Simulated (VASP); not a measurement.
# KC in VASP: notebook

Runs on KC. Level: PBE. Tasks: single point.

Everything below comes from runs of VASP 6.6.1. Logs are shortened: lines on timing, memory, paths and dates and some standing lists are left out, and cuts for length are marked.

## (1) The cell of the first run

The typed cell holds 8 atoms: a = 5.321 Å, b = 5.329 Å, c = 9.560 Å, α = 116.27°, β = 63.72°, γ = 110.58°.

## (2) Single point, PBE

The input, INCAR:

```
SYSTEM = KC
  ALGO = Normal
  EDIFF = 1E-6
  ENCUT = 520
  GGA = PE
  ISIF = 2
  ISMEAR = 0
  LASPH = .TRUE.
  LCHARG = .FALSE.
  LREAL = .FALSE.
  LWAVE = .FALSE.
  NBANDS = 36
  NELM = 60
  PREC = Accurate
  SIGMA = 0.1
```

The input, KPOINTS:

```
k-points
0
G
  4 4 2
  0 0 0
```

The input, POSCAR:

```
KC
1.0
    3.0326978037     -4.1782902958      1.2871218736
    3.0319637154      4.1871380524     -1.2941248781
    0.0102270479     -2.5437008599      9.2148713018
K C
4 4
Direct
    0.7486014956      0.2515274512      0.1248673508
    0.7486386790      0.2515733844      0.6248671788
    0.2513821677      0.7484579417     -0.1248653552
    0.2513791285      0.7484437694      0.3751311033
    0.8959169615      0.8953263573      0.2498510467
    0.8959225386      0.8953699259      0.7498512496
    0.1040735015      0.1046320129      0.2501463744
    0.1040855276      0.1046691571      0.7501510515
```

Potentials or basis: VASP PAW PBE potentials, release 64 (K_sv, C).

The run is started by

```bash
$ cat potpaw_PBE.64/K_sv/POTCAR potpaw_PBE.64/C/POTCAR > POTCAR
$ mpirun -np 1 vasp_std > vasp.out
```

OUTCAR:

```text
SYSTEM = KC
   EDIFF = 1E-6
   ENCUT = 520
   GGA = PE
   ISIF = 2
   ISMEAR = 0
   LASPH = .TRUE.
   LREAL = .FALSE.
   NELM = 60
   PREC = Accurate

 ion  position               nearest neighbor table
   1  0.749  0.252  0.125-   4 3.67   3 3.71
   2  0.749  0.252  0.625-   3 3.67   4 3.71
   3  0.251  0.748  0.875-   2 3.67   1 3.71
   4  0.251  0.748  0.375-   1 3.67   2 3.71
   5  0.896  0.895  0.250-   7 1.27
   6  0.896  0.895  0.750-   8 1.27
   7  0.104  0.105  0.250-   5 1.27
   8  0.104  0.105  0.750-   6 1.27

  LATTYP: Found a triclinic cell.
 ALAT       =     6.0646720164
 B/A-ratio  =     0.8773610049
 C/A-ratio  =     1.7667269694
 COS(alpha) =     0.0454032765
 COS(beta)  =     0.5669821719
 COS(gamma) =     0.5685329073

  Lattice vectors:

 A1 = (  -6.0646615191,  -0.0088477566,   0.0070030045)
 A2 = (  -3.0326978037,   4.1782902958,  -1.2871218736)
 A3 = (  -6.0741544787,  -5.8305752449,  -6.6266215456)

Analysis of symmetry for initial positions (statically):
=====================================================================
 Subroutine PRICEL returns:
 Original cell was already a primitive cell.

 Routine SETGRP: Setting up the symmetry group for a
 triclinic supercell.

 Subroutine GETGRP returns: Found  1 space group operations
 (whereof  1 operations were pure point group operations)
 out of a pool of  2 trial point group operations.

The static configuration has the point symmetry C_1 .

Analysis of symmetry for dynamics (positions and initial velocities):
=====================================================================
 Subroutine PRICEL returns:
 Original cell was already a primitive cell.

 Routine SETGRP: Setting up the symmetry group for a
 triclinic supercell.

 Subroutine GETGRP returns: Found  1 space group operations
 (whereof  1 operations were pure point group operations)
 out of a pool of  2 trial point group operations.

The dynamic configuration has the point symmetry C_1 .

 Subroutine INISYM returns: Found  1 space group operations
 (whereof  1 operations are pure point group operations),
 and found     1 'primitive' translations

----------------------------------------------------------------------------------------

                                     Primitive cell

  volume of cell :     213.8415

  direct lattice vectors                    reciprocal lattice vectors
     3.032697804 -4.178290296  1.287121874     0.165038488 -0.130715485 -0.036266263
     3.031963715  4.187138052 -1.294124878     0.164740522  0.130623669  0.035874916
     0.010227048 -2.543700860  9.214871302     0.000083578  0.036602801  0.118624090

  length of vectors
     5.320906735  5.329135787  9.559517340     0.213633991  0.213281486  0.124142848

  position of ions in fractional coordinates (direct lattice)
     0.748601496  0.251527451  0.124867351
     0.748638679  0.251573384  0.624867179
     0.251382168  0.748457942  0.875134645
     0.251379128  0.748443769  0.375131103
     0.895916961  0.895326357  0.249851047
     0.895922539  0.895369926  0.749851250
     0.104073501  0.104632013  0.250146374
     0.104085528  0.104669157  0.750151051

  ion indices of the primitive-cell ions
   primitive index   ion index
                 1           1
                 2           2
                 3           3
                 4           4
                 5           5
                 6           6
                 7           7
                 8           8

----------------------------------------------------------------------------------------

 KPOINTS: k-points

Automatic generation of k-mesh.
 Grid dimensions read from file:
 generate k-points for:    4    4    2

 Generating k-lattice:

  Cartesian coordinates                     Fractional coordinates (reciprocal lattice)
     0.041259622 -0.032678871 -0.009066566     0.250000000  0.000000000  0.000000000
     0.041185131  0.032655917  0.008968729     0.000000000  0.250000000  0.000000000
     0.000041789  0.018301400  0.059312045     0.000000000 -0.000000000  0.500000000

  Length of vectors
     0.053408498  0.053320371  0.062071424

  Shift w.r.t. Gamma in fractional coordinates (k-lattice)
     0.000000000  0.000000000  0.000000000

 Subroutine IBZKPT returns following result:
 ===========================================

 Found     20 irreducible k-points:

 Following reciprocal coordinates:
            Coordinates               Weight
  0.000000  0.000000  0.000000      1.000000
  0.250000  0.000000 -0.000000      2.000000
  0.500000  0.000000 -0.000000      1.000000
  0.000000  0.250000  0.000000      2.000000
  0.250000  0.250000 -0.000000      2.000000
  0.500000  0.250000 -0.000000      2.000000
[... 12 lines left out ...]
  0.250000  0.500000  0.500000      2.000000
  0.500000  0.500000  0.500000      1.000000
   k-points           NKPTS =     20   k-points in BZ     NKDIM =     20   number of bands    NBANDS=     36
   number of dos      NEDOS =    301   number of ions     NIONS =      8
   total plane-waves  NPLWV = 115200
   dimension x,y,z NGX =    40 NGY =   40 NGZ =   72
   dimension x,y,z NGXF=    80 NGYF=   80 NGZF=  144
   ions per type =               4   4
   NGX,Y,Z   is equivalent  to a cutoff of  12.50, 12.48, 12.52 a.u.
   NGXF,Y,Z  is equivalent  to a cutoff of  25.00, 24.96, 25.04 a.u.
 SYSTEM =  KC
   PREC   = accura    normal or accurate (medium, high low for compatibility)
   ISTART =      0    job   : 0-new  1-cont  2-samecut
   ICHARG =      2    charge: 1-file 2-atom 10-const
   ISPIN  =      1    spin polarized calculation?
   LNONCOLLINEAR =      F non collinear calculations
   LSORBIT =      F    spin-orbit coupling
   LASPH  =      T    aspherical Exc in radial PAW
   ENCUT  =  520.0 eV  38.22 Ry    6.18 a.u.   9.89  9.91 17.77*2*pi/ulx,y,z
   NELM   =     60;   NELMIN=  2; NELMDL= -5     # of ELM steps
   EDIFF  = 0.1E-05   stopping-criterion for ELM
   LREAL  =      F    real-space projection
   EDIFFG = 0.1E-04   stopping-criterion for IOM
   NSW    =      0    number of steps for IOM
   IBRION =     -1    ionic relax: 0-MD 1-quasi-New 2-CG
   NFREE  =      0    steps in history (QN), initial steepest desc. (CG)
   ISIF   =      2    stress and relaxation
   ISYM   =      2    0-nonsym 1-usesym 2-fastsym
   POTIM  = 0.5000    time-step for ionic-motion
   TEBEG  =    0.0;   TEEND  =   0.0 temperature during run
   PSTRESS=    0.0 pullay stress
   NELECT =      52.0000    total number of electrons
   NUPDOWN=      -1.0000    fix difference up-down
   EMIN   =  10.00;   EMAX   =-10.00  energy-range for DOS
   EFERMI =   0.00;   METHOD = LEGACY
   ISMEAR =     0;   SIGMA  =   0.10  broadening in eV -4-tet -1-fermi 0-gaus
   EFERMI_NEDOS =   21; number of points for ismear=-14 and -15
   IALGO  =     38    algorithm
   IMIX   =      4    mixing-type and parameters
     AMIX     =   0.40;   BMIX     =  1.00
     AMIX_MAG =   1.60;   BMIX_MAG =  1.00
  volume/ion in A,a.u.               =      26.73       180.38
  Fermi-wavevector in a.u.,A,eV,Ry     =   1.021830  1.930979 14.206340  1.044137
  Thomas-Fermi vector in A             =   2.155476
   LORBIT       =      0    0 simple, 1 ext, 2 COOP (PROOUT), +10 PAW based schemes
   GGA     = PE    functional components
   LHFCALC =     F    Hartree Fock is set to
   AEXX    =    0.0000 exact exchange contribution
   IVDW    =     0    specifies the selected vdW correction
   LEPSILON=     F    determine dielectric tensor
   LRPA    =     F    only Hartree local field effects (RPA)
 non-spin polarized calculation
 Gauss-broadening in eV      SIGMA  =   0.10
  energy-cutoff  :      520.00
  volume of cell :      213.84
 maximum number of plane-waves:      5774
   NGX = 19   NGY = 19   NGZ = 35

 number of electron      51.9999998 magnetization

 Free energy of the ion-electron system (eV)
  ---------------------------------------------------
  ext. energy  EPLUGINS =         0.00000000
  ---------------------------------------------------
  free energy    TOTEN  =       -39.15670941 eV

  energy without entropy =      -39.15670941  energy(sigma->0) =      -39.15670941

 E-fermi :  -0.5024     XC(G=0):  -7.2188

 val. band max:       -0.9886157767   @ k =   0.2500   0.2500  -0.0000
 cond. band min:       2.3006081537   @ k =   0.0000   0.5000   0.0000
 fundamental gap:      3.2892239304
 Fermi energy:        -0.5024194644

 k-point     1 :       0.0000    0.0000    0.0000
  band No.  band energies     occupation
      1     -30.0771      2.00000
      2     -30.0446      2.00000
      3     -30.0439      2.00000
      4     -30.0148      2.00000
      5     -13.7818      2.00000
      6     -13.7212      2.00000
[... 28 lines left out ...]
     35       6.0830      0.00000
     36       6.3096      0.00000

 k-point     2 :       0.2500    0.0000   -0.0000
  band No.  band energies     occupation
      1     -30.0677      2.00000
      2     -30.0541      2.00000
      3     -30.0342      2.00000
      4     -30.0237      2.00000
      5     -13.8563      2.00000
      6     -13.7155      2.00000
[... 28 lines left out ...]
     35       5.9019      0.00000
     36       6.0115      0.00000

 k-point     3 :       0.5000    0.0000   -0.0000
  band No.  band energies     occupation
      1     -30.0582      2.00000
      2     -30.0462      2.00000
      3     -30.0447      2.00000
      4     -30.0301      2.00000
      5     -13.9102      2.00000
      6     -13.7244      2.00000
[... 28 lines left out ...]
     35       5.9105      0.00000
     36       6.3708      0.00000
[... 586 lines left out ...]
 k-point    19 :       0.2500    0.5000    0.5000
  band No.  band energies     occupation
      1     -30.0534      2.00000
      2     -30.0503      2.00000
      3     -30.0388      2.00000
      4     -30.0363      2.00000
      5     -13.9023      2.00000
      6     -13.7913      2.00000
[... 28 lines left out ...]
     35       5.9523      0.00000
     36       6.0869      0.00000

 k-point    20 :       0.5000    0.5000    0.5000
  band No.  band energies     occupation
      1     -30.0467      2.00000
      2     -30.0467      2.00000
      3     -30.0424      2.00000
      4     -30.0424      2.00000
      5     -13.8529      2.00000
      6     -13.8528      2.00000
[... 28 lines left out ...]
     35       5.5205      0.00000
     36       5.5206      0.00000

------------------------ aborting loop because EDIFF is reached ----------------------------------------

  FORCE on cell =-STRESS in cart. coord.  units (eV):
  Direction    XX          YY          ZZ          XY          YZ          ZX
  --------------------------------------------------------------------------------------
  -------------------------------------------------------------------------------------
  Total        0.3102277      0.1221439      0.1422624     -0.0047480     -0.1028906      0.0036016
  in kB        2.3243378      0.9151459      1.0658815     -0.0355734     -0.7708935      0.0269842
  external PRESSURE =       1.4351217 kB  Pullay stress =       0.0000000 kB

 VOLUME and BASIS-vectors are now :
 -----------------------------------------------------------------------------
  energy-cutoff  :      520.00
  volume of cell :      213.84
      direct lattice vectors                 reciprocal lattice vectors
     3.032697804 -4.178290296  1.287121874     0.165038488 -0.130715485 -0.036266263
     3.031963715  4.187138052 -1.294124878     0.164740522  0.130623669  0.035874916
     0.010227048 -2.543700860  9.214871302     0.000083578  0.036602801  0.118624090

 POSITION                                       TOTAL-FORCE (eV/Angst)
 -----------------------------------------------------------------------------------
      3.03418     -2.39232      1.78867         0.000133      0.003245      0.001928
      3.03955     -3.66413      6.39609        -0.000165      0.003291      0.001893
      3.04061     -0.14253      7.41921         0.000029     -0.003254     -0.001961
      3.03545      1.12928      2.81176        -0.000018     -0.003287     -0.001862
      5.43420     -0.63009      2.29684        -0.105552     -0.000210      0.000124
      5.43946     -1.90178      6.90422        -0.105688     -0.000349      0.000197
      0.63542     -0.63304      2.30362         0.105583      0.000352     -0.000114
      0.64068     -1.90480      6.91106         0.105678      0.000211     -0.000205
 -----------------------------------------------------------------------------------
    total drift:                               -0.000010      0.000010     -0.000002

  FREE ENERGIE OF THE ION-ELECTRON SYSTEM (eV)
  ---------------------------------------------------
  free  energy   TOTEN  =       -39.1567094142 eV

  energy  without entropy=      -39.1567094142  energy(sigma->0) =      -39.15670941
```

It took 3.4 min on 1 thread of Oxide Virtual Turin-like, shared host; peak memory 0.35 GiB.

Results:

| Quantity | Value |
| --- | --- |
| Free energy | -39.1567 eV |
| Pressure | 0.1 GPa |
| Largest force | 0.106 eV/Å |
| Band gap on the k mesh | 3.29 eV |

Forces in eV/Å, atoms in the order of the input:
```
K    0.000  0.003  0.002
K    0.000  0.003  0.002
K    0.000 -0.003 -0.002
K    0.000 -0.003 -0.002
C   -0.106  0.000  0.000
C   -0.106  0.000  0.000
C    0.106  0.000  0.000
C    0.106  0.000  0.000
```

A k mesh can miss the band edges.

## (3) Single point, PBE

This run uses another cell than the first one, of 26.80 Å³/atom.

The input, INCAR:

```
PREC = Accurate
ENCUT = 520
EDIFF = 1E-6
ISMEAR = 0
SIGMA = 0.1
LREAL = F
LASPH = T
NELM = 60
ALGO = Normal
ISIF = 2
LWAVE = F
LCHARG = F
GGA = PE
NBANDS = 36
```

The input, KPOINTS:

```
regular mesh
0
Gamma
  4 4 2
```

The input, POSCAR:

```
KC
1.0
    2.6004866760      0.0000000000     -4.0337289498
   -4.3964746797      3.0298327386      0.0167682990
    6.1924626834      6.0596654772      4.0001923517
K C
4 4
Direct
    0.8745653397      0.7487565981      0.1256217010
    0.3745653397      0.7487565981      0.6256217010
    0.6254346603      0.2512434019      0.3743782990
    0.1254346603      0.2512434019      0.8743782990
    0.5522262510      0.1044525019      0.0522262510
    0.0522262510      0.1044525019      0.5522262510
    0.9477737490      0.8955474981      0.4477737490
    0.4477737490      0.8955474981      0.9477737490
```

Potentials or basis: VASP PAW PBE potentials, release 64 (K_sv, C).

The run is started by

```bash
$ cat potpaw_PBE.64/K_sv/POTCAR potpaw_PBE.64/C/POTCAR > POTCAR
$ mpirun -np 1 vasp_std > vasp.out
```

It took 3.9 min on 1 thread of Oxide Virtual Turin-like, shared host; peak memory 0.34 GiB.

It converged, with:

```yaml
Free_energy: -39.1576 eV
Pressure: 0.1 GPa
Largest_force: 0.108 eV/Å
Band_gap_on_the_k_mesh: 3.29 eV
```

Forces in eV/Å, atoms in the order of the input:
```
K    0.001  0.000  0.001
K    0.001  0.000  0.001
K   -0.001  0.000 -0.001
K   -0.001  0.000 -0.001
C    0.000  0.108  0.000
C    0.000  0.108  0.000
C    0.000 -0.108  0.000
C    0.000 -0.108  0.000
```

Stress tensor (GPa, compression positive):
```
0.05 0.00 0.00
0.00 0.23 0.00
0.00 0.00 0.04
```

Levels at points of the mesh, in eV from the valence-band top:
```
           k point  band 23  band 24  band 25  band 26  band 27  band 28  band 29  band 30
(0.00, 0.00, 0.00)    -0.85    -0.85    -0.78    -0.15     4.42     4.46     4.54     4.65
(0.50, 0.00, 0.00)    -0.81    -0.81    -0.09    -0.09     3.61     3.61     4.53     4.53
(0.00, 0.50, 0.00)    -0.78    -0.74    -0.15    -0.04     4.17     4.46     4.65     5.06
(0.50, 0.50, 0.00)    -0.81    -0.81    -0.09    -0.09     3.61     3.61     4.53     4.53
(0.00, 0.00, 0.50)    -0.81    -0.81    -0.43    -0.43     4.37     4.37     4.77     4.77
(0.50, 0.00, 0.50)    -0.80    -0.78    -0.22     0.00     3.29     4.15     4.31     4.60
(0.00, 0.50, 0.50)    -0.76    -0.76    -0.07    -0.07     4.40     4.40     4.86     4.86
(0.50, 0.50, 0.50)    -0.80    -0.78    -0.22     0.00     3.29     4.15     4.31     4.60
```

(Continued in part 2 of 2.)
